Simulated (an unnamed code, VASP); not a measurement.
## SnPb3O4: VASP beside the unnamed code

```
Sn Pb O
1.0
     3.96200   -0.00067    0.00181
    -0.00039    4.03669   -0.00143
     0.00510   -0.00410   10.87354
Sn Pb O
1 3 4
Direct
  0.49938 0.49999 0.39139
  0.00049 0.00013 0.11779
  0.99881 0.00035 0.60538
  0.50116 0.49940 0.89501
  0.00084 0.50018 0.00592
  0.99921 0.49988 0.49278
  0.50077 0.00021 0.00233
  0.49935 0.99986 0.48939
```

Change from the starting cell: cell x1, atoms moved at random (sigma 0.05 Å) and cell strained at random (1.5 %), then relaxed without symmetry.

Alike in both runs: functional PBE; k mesh 4 × 4 × 2; occupations gaussian, width 0.1 eV; no spin polarisation.

The unnamed code relaxed the structure, and its values are those at the end. VASP's run is a single point on that final structure, the one shown.

|  | VASP | unnamed code |
| --- | --- | --- |
| version | VASP 6.6.1 | unnamed code |
| potentials or method | VASP PAW PBE potentials, release 64 (Sn_d, Pb_d, O) | scalar-relativistic, plane waves, PAW |
| plane-wave cutoff (eV) | 520 | 420 |
| valence electrons in the cell | 80 | 80 |

```csv
,VASP,unnamed code,unnamed code less VASP
gap on the k mesh at the Fermi level (eV),1.45,1.45,-0.006
least direct gap on the mesh (eV),1.74,1.76,+0.021
pressure (GPa),0.2,0.1,-0.07
rms of the force components (eV/Å),0.017,0.005,-0.0119
```

The functional is the same, so the differences come from potentials, cutoffs and numerics.

Neither program's run includes spin-orbit coupling.

Time and hardware:

- unnamed code: 31 s of wall time on 4 threads of an Arm Neoverse V2, started by `dft run input.yaml --threads 4 --pin off --max-ram 8192MiB --backend cpu --events-out ev --progress --plain --runs-dir out`.

Each run was timed once on a host shared with other jobs, which can slow it. The unnamed code's time covers its whole relaxation, of 6 steps. The unnamed code was a development build.
